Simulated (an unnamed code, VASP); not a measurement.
## CS2 in VASP and in the unnamed code

The input INCAR:

```
SYSTEM = CS2
PREC = Accurate ; ENCUT = 600
EDIFF = 1E-7 ; ISMEAR = -1
SIGMA = 0.05 ; LREAL = .FALSE.
LASPH = .TRUE. ; NELM = 60
ALGO = Normal ; ISIF = 3
LWAVE = .FALSE. ; LCHARG = .FALSE.
GGA = PS ; IVDW = 13
IBRION = 2 ; NSW = 60
EDIFFG = -0.01
```

Contents of KPOINTS:

```
Automatic mesh
0
G
  6 6 3
  0 0 0
```

The input POSCAR:

```
CS2
1.0
    3.6457880000     -2.9943140000      0.0000000000
    3.6457880000      2.9943140000      0.0000000000
    0.0000000000      0.0000000000      9.8512570000
S C
4 2
Direct
    0.1815210000      0.8184790000      0.8868670000
    0.3184790000      0.6815210000      0.3868670000
    0.6815210000      0.3184790000      0.6131330000
    0.8184790000      0.1815210000      0.1131330000
    0.5000000000      0.5000000000      0.5000000000
    0.0000000000      0.0000000000      0.0000000000
```

File input.yaml:

```yaml
crystal:
  lattice:
    - [3.645788, -2.994314, 0.0]
    - [3.645788, 2.994314, 0.0]
    - [0.0, 0.0, 9.851257]
  atoms:
    - { symbol: S, position: [0.181521, 0.818479, 0.886867] }
    - { symbol: S, position: [0.318479, 0.681521, 0.386867] }
    - { symbol: S, position: [0.681521, 0.318479, 0.613133] }
    - { symbol: S, position: [0.818479, 0.181521, 0.113133] }
    - { symbol: C, position: [0.5, 0.5, 0.5] }
    - { symbol: C, position: [0.0, 0.0, 0.0] }
hamiltonian:
  xc: pbesol
  pseudopotentials: { kind: paw }
  dispersion: d4
kpoints:
  mp_grid: { grid: [6, 6, 3] }
scf:
  occupations: { method: fermi_dirac, width: 0.05 }
output:
  forces: true
  stress: true
  eigenvalues: true
relax:
  f_tol: 0.01
  max_steps: 40
  cell: { stress_tol: 0.05 }
```

Alike in both runs: task relaxation of cell and atoms; functional PBEsol; dispersion D4; k mesh 6 × 6 × 3; occupations fermi-dirac, width 0.05 eV; no spin polarisation.

|  | VASP | unnamed code |
| --- | --- | --- |
| version | VASP 6.6.1 | unnamed code |
| potentials or method | VASP PAW PBE potentials, release 64 (S, C) | unnamed-code PAW |
| plane-wave cutoff (eV) | 600 | 420 |
| valence electrons in the cell | 32 | 32 |

```csv
,VASP,unnamed code,unnamed code less VASP
"gap on the k mesh at the Fermi level, each at its own relaxed structure (eV)",2.59,2.55,-0.041
relaxed volume (Å³/atom),23.40,23.46,+0.054
relaxed length of the cell vector where the two differ most in proportion (Å),8.880,9.095,+0.2148
```

VASP's potentials were made for PBE, not for PBEsol.

Noted on VASP's run: the volume moved by over 15 %. Noted on the unnamed code's run: the volume moved by over 15 %; odd divisions of the mesh miss points on the zone boundary, where band edges often lie, so the gap on the mesh can be too wide; the plane-wave basis is chosen anew once the cell has moved, so the energies of steps on either side of that aren't comparable.

Time and hardware:

- unnamed code: 82 s of wall time on 1 thread of an Intel Xeon at 2.3 GHz, started by `dft run input.yaml --threads 1 --pin off --max-ram 3584MiB --backend cpu --events-out ev --progress --plain --runs-dir out`.

Each run was timed once on a shared host, so it is rough. The unnamed code's time covers its whole relaxation, of 18 steps. The unnamed code was a development build. These times show the scale of the cost.
